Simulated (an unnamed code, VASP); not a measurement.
Given: the input of a run of the unnamed code on GaP.

input.yaml

```yaml
crystal:
  lattice:
    - [0.0, 2.7432985392, 2.7432985392]
    - [2.7432985392, 0.0, 2.7432985392]
    - [2.7432985392, 2.7432985392, 0.0]
  atoms:
    - { symbol: Ga, position: [0.0, 0.0, 0.0] }
    - { symbol: P, position: [0.75, 0.75, 0.75] }
hamiltonian:
  xc: b3lyp
  pseudopotentials: { kind: paw }
kpoints:
  mp_grid: { grid: [4, 4, 4] }
scf:
  occupations: { method: fermi_dirac, width: 0.05 }
output:
  forces: true
  stress: true
  eigenvalues: true
```

Potentials or basis: unnamed-code PAW.

Command:

```console
$ dft run input.yaml --threads 2 --pin off --max-ram 5632MiB --backend cpu --events-out ev --progress --plain --runs-dir out
```

Q: Set up the same calculation for VASP 6.6.1. Potentials there: VASP PAW PBE potentials, release 64 (Ga_d, P).

A: As run (the cutoff follows the program's own potentials):

POSCAR

```
GaP
1.0
    0.0000000000      2.7432985392      2.7432985392
    2.7432985392      0.0000000000      2.7432985392
    2.7432985392      2.7432985392      0.0000000000
Ga P
1 1
Direct
    0.0000000000      0.0000000000      0.0000000000
    0.7500000000      0.7500000000      0.7500000000
```

INCAR.step1

```
SYSTEM = GaP
ALGO = Normal ; EDIFF = 1E-5
ENCUT = 520 ; GGA = PE
ISIF = 2 ; ISMEAR = -1
LASPH = .TRUE. ; LCHARG = .FALSE.
LREAL = .FALSE. ; LWAVE = .TRUE.
NBANDS = 16 ; NELM = 80
PREC = Accurate ; SIGMA = 0.05
```

The input INCAR.step2:

```
SYSTEM = GaP
AEXX = 0.2 ; AGGAC = 0.81
AGGAX = 0.72 ; ALDAC = 0.19
ALGO = Normal ; EDIFF = 1E-6
ENCUT = 520 ; GGA = B3
ISIF = 2 ; ISMEAR = -1
ISTART = 1 ; LASPH = .TRUE.
LCHARG = .FALSE. ; LHFCALC = .TRUE.
LREAL = .FALSE. ; LWAVE = .FALSE.
NBANDS = 16 ; NELM = 80
PREC = Accurate ; PRECFOCK = Normal
SIGMA = 0.05
```

File KPOINTS:

```
k-points
0
G
  4 4 4
  0 0 0
```

Potentials or basis: VASP PAW PBE potentials, release 64 (Ga_d, P).

The run is started by

```sh
$ cat potpaw_PBE.64/Ga_d/POTCAR potpaw_PBE.64/P/POTCAR > POTCAR
$ cp INCAR.step1 INCAR
$ mpirun -np 1 vasp_std > vasp.out
$ cp INCAR.step2 INCAR
$ mpirun -np 1 vasp_std > vasp.out
```

Both were run:

|  | VASP | unnamed code | unnamed code less VASP |
| --- | --- | --- | --- |
| gap on the k mesh at the Fermi level (eV) | 2.88 | 2.83 | -0.054 |
| least direct gap on the mesh (eV) | 2.94 | 2.88 | -0.058 |
| pressure (GPa) | 2.3 | 2.3 | +0.07 |

VASP's potentials were made for PBE, not for B3LYP.

The k mesh is coarse, so the values compare programs but aren't converged.

Run times:

- unnamed code: 6.8 s of wall time on 2 threads of an AMD EPYC 7B13 (Zen 3), started by `dft run input.yaml --threads 2 --pin off --max-ram 5632MiB --backend cpu --events-out ev --progress --plain --runs-dir out`.

Each time is that of a single run on a host shared with other jobs, which can slow it. A time includes anything else that the run computed. The unnamed code was a development build.
